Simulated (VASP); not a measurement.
Input of a VASP 6.6.1 run:

File INCAR:

```
  ALGO = Normal
  DIPOL = 0.5 0.5 0.486
  EDIFF = 1E-6
  ENCUT = 520
  GGA = PS
  IDIPOL = 3
  ISIF = 2
  ISMEAR = 0
  LASPH = T
  LCHARG = T
  LDIPOL = T
  LELF = T
  LREAL = F
  LVACPOTAV = T
  LVHAR = T
  LWAVE = F
  NBANDS = 33
  NELM = 100
  PREC = Accurate
  SIGMA = 0.1
```

The input KPOINTS:

```
k-points
0
Gamma
  10 10 1
```

File POSCAR:

```
Al3Co4H
1.0
    2.8225855360      0.0000000000      0.0000000000
    0.0000000000      2.8225855360      0.0000000000
    0.0000000000      0.0000000000     27.4677566081
Co Al H
4 3 1
Direct
    0.5000000000      0.5000000000      0.3094537396
    0.5000000000      0.5000000000      0.4122136983
    0.5000000000      0.5000000000      0.5142211323
    0.5000000000      0.5000000000      0.6162705279
    0.0000000000      0.0000000000      0.3608337189
    0.0000000000      0.0000000000      0.4635601249
    0.0000000000      0.0000000000      0.5678158242
    0.0000000000      0.5000000000      0.6463435686
```

Potentials or basis: VASP PAW PBE potentials, release 64 (Co, Al, H).

Command:

```console
$ cat potpaw_PBE.64/Co/POTCAR potpaw_PBE.64/Al/POTCAR potpaw_PBE.64/H/POTCAR > POTCAR
$ mpirun -np 1 vasp_std > vasp.out
```

Task: What does it give for the band gap on the k mesh?

Result: Zero (bands 23 and 24 overlap by 0.82 eV).

Task: Predict the largest force.

Result: 0.831 eV/Å.

Forces in eV/Å, atoms in the order of the input:
```
Co   0.000  0.000  0.699
Co   0.000  0.000  0.121
Co   0.000  0.000 -0.007
Co   0.000  0.000  0.013
Al   0.000  0.000 -0.831
Al   0.000  0.000  0.015
Al   0.000  0.000 -0.022
H    0.000  0.000  0.011
```

Caveat: the PAW data sets were made with another functional, which shifts forces and pressure a little; the run has no spin polarisation. Spin polarisation is off, so any magnetic state and its effect on volume and gap are missing.

Time and hardware: the PBEsol single point behind this (8 atoms in its input) took 7.8 min (wall time) on one MPI rank of Intel Xeon 6975P-C (Granite Rapids). The host was shared, so the time is rough.
